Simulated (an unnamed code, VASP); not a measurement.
# One calculation of MgSe, two programs

INCAR

```
SYSTEM = MgSe
PREC = Accurate
ENCUT = 600
EDIFF = 1E-6
ISMEAR = -1
SIGMA = 0.01
LREAL = .FALSE.
LASPH = .TRUE.
NELM = 120
ALGO = Normal
ISIF = 2
LWAVE = .FALSE.
LCHARG = .FALSE.
GGA = PE
NBANDS = 16
GGA_COMPAT = .FALSE.
```

Contents of KPOINTS:

```
Automatic mesh
0
G
  7 7 4
  0 0 0
```

Contents of POSCAR:

```
MgSe
1.0
    4.2770192051      0.0000000000      0.0000000000
   -2.1385096026      3.7040072841      0.0000000000
    0.0000000000      0.0000000000      6.9064217726
Mg Se
2 2
Direct
    0.6666666667      0.3333333333      0.4983122400
    0.3333333333      0.6666666667      0.9983122400
    0.6666666667      0.3333333333      0.8766877600
    0.3333333333      0.6666666667      0.3766877600
```

Input for the unnamed code:

```yaml
crystal:
  lattice:
    - [4.2770192051, 0.0, 0.0]
    - [-2.1385096026, 3.7040072841, 0.0]
    - [0.0, 0.0, 6.9064217726]
  atoms:
    - { symbol: Mg, position: [0.6666666667, 0.3333333333, 0.49831224] }
    - { symbol: Mg, position: [0.3333333333, 0.6666666667, 0.99831224] }
    - { symbol: Se, position: [0.6666666667, 0.3333333333, 0.87668776] }
    - { symbol: Se, position: [0.3333333333, 0.6666666667, 0.37668776] }
kpoints:
  mp_grid: { grid: [7, 7, 4] }
  band_path:
    path:
      - [0.0, 0.0, 0.0]
      - [0.5, 0.0, 0.0]
      - [0.3333333333, 0.3333333333, 0.0]
      - [0.0, 0.0, 0.0]
      - [0.0, 0.0, 0.5]
      - [0.5, 0.0, 0.5]
      - [0.3333333333, 0.3333333333, 0.5]
      - [0.0, 0.0, 0.5]
      - [0.5, 0.0, 0.5]
    npoints: 5
scf:
  occupations: { method: fermi_dirac, width: 0.01 }
hamiltonian:
  xc: pbe
  pseudopotentials: { kind: all_electron, lapw: { basis_error: 0.0005 } }
output:
  forces: true
  stress: true
  eigenvalues: true
```

Change from the starting cell: volume scaled by 1.04.

Alike in both runs: task single point; functional PBE; k mesh 7 × 7 × 4; occupations fermi-dirac, width 0.01 eV; no spin polarisation.

```csv
,VASP,unnamed code
version,VASP 6.6.1,unnamed code
potentials or method,"VASP PAW PBE potentials, release 64 (Mg, Se), cutoff 600 eV","all-electron LAPW, scalar-relativistic"
```

```csv
,VASP,unnamed code,unnamed code less VASP
gap on the k mesh at the Fermi level (eV),2.49,2.49,+0.003
pressure (GPa),-0.7,-0.7,+0.05
rms of the force components (eV/Å),0.004,0.004,+0.0002
```

Atom by atom the forces differ by 0.000 eV/Å (rms over components). The unnamed code ran all-electron here, and VASP with PAW potentials.

Cost of the runs:

- unnamed code: 48 s of wall time on 1 thread of an Arm Neoverse V2, started by `dft run input.yaml --threads 1 --pin off --max-ram 6144MiB --backend cpu --events-out ev --progress --plain --runs-dir out`.

Each time is that of a single run on a shared host, so it is rough. A run may also have computed things that aren't shown. The unnamed code was a development build. These times show the scale of the cost.
